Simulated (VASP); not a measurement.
A run of VASP 6.6.1 is set up as follows.

The input INCAR:

```
SYSTEM = Si3S2
  PREC = Accurate
  ENCUT = 520
  EDIFF = 1E-6
  ISMEAR = 0
  SIGMA = 0.1
  LREAL = .False.
  LASPH = .True.
  NELM = 100
  ALGO = Normal
  ISIF = 2
  LWAVE = .False.
  LCHARG = .True.
  GGA = PE
  LELF = .True.
  LVHAR = .True.
  NBANDS = 20
```

File KPOINTS:

```
Automatic mesh
0
Gamma
  8 8 8
  0 0 0
```

File POSCAR:

```
Si3S2
1.0
    4.7278837834      0.0000000000      0.0000000000
    0.0000000000      4.7278837834      0.0000000000
    0.0000000000      0.0000000000      4.7278837834
Si S
3 2
Direct
    0.5000000000      0.0000000000      0.0000000000
    0.0000000000      0.5000000000      0.0000000000
    0.0000000000      0.0000000000      0.5000000000
    0.5000000000      0.5000000000      0.5000000000
    0.0000000000      0.0000000000      0.0000000000
```

Potentials or basis: VASP PAW PBE potentials, release 64 (Si, S).

Run with:

```bash
$ cat potpaw_PBE.64/Si/POTCAR potpaw_PBE.64/S/POTCAR > POTCAR
$ mpirun -np 1 vasp_std > vasp.out
```

Question: Predict the band gap on the k mesh.

Answer: Zero (bands 12 and 13 overlap by 1.96 eV).

Question: What does it give for the pressure?

Answer: 0.1 GPa.

The PBE single point behind this (5 atoms in its input) took 32 s of wall time on one MPI rank of Intel Xeon Platinum 8488C (Sapphire Rapids). The host was shared, so the time is rough.
